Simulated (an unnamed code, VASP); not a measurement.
# One calculation of AlNi3, two programs

```
Al Ni
1.0
     0.00000    2.77358    2.77358
     2.77358    0.00000    2.77358
     2.77358    2.77358    0.00000
Al Ni
1 3
Cartesian
  2.7736 2.7736 2.7736
  1.3868 1.3868 1.3868
  0.0000 0.0000 0.0000
  4.1604 4.1604 4.1604
```

Alike in both runs: task single point; functional r2SCAN; k mesh 14 × 14 × 14; occupations gaussian, width 0.1 eV; no spin polarisation.

|  | VASP | unnamed code |
| --- | --- | --- |
| version | VASP 6.6.1 | unnamed code |
| potentials or method | VASP PAW PBE potentials, release 64 (Al, Ni) | scalar-relativistic, plane waves, PAW |
| plane-wave cutoff (eV) | 520 | 500 |
| valence electrons in the cell | 33 | 57 |

VASP gave:

| Item | Value |
| --- | --- |
| gap on the k mesh at the Fermi level (eV) | none |
| pressure (GPa) | 6.7 |

Problem. What did the unnamed code give for the same quantities?

Solution. gap on the k mesh at the Fermi level (eV): none; pressure (GPa): 6.5.

VASP's potentials were made for PBE, not for r2SCAN. A gap of «none» marks a metal or a gap that the smearing closes. The functional is the same, so the differences come from potentials, cutoffs and numerics. VASP's potentials hold 33 valence electrons a cell and the unnamed code's 57, so a difference there can come from the potentials and not from the codes.

Run times:

|  | VASP | unnamed code |
| --- | --- | --- |
| wall time | not given | 23 s |
| run on | 1 core | 1 thread |
| processor | Intel Xeon 8259CL | Intel Xeon at 2.7 GHz |
| launch command | `mpirun -np 1 vasp_std > vasp.out` | `dft run input.yaml --threads 1 --pin off --max-ram 2560MiB --backend cpu --events-out ev --progress --plain --runs-dir out` |

Each run was timed once on a host shared with other jobs, which can slow it. A run may also have computed things that aren't shown. The unnamed code was a development build.
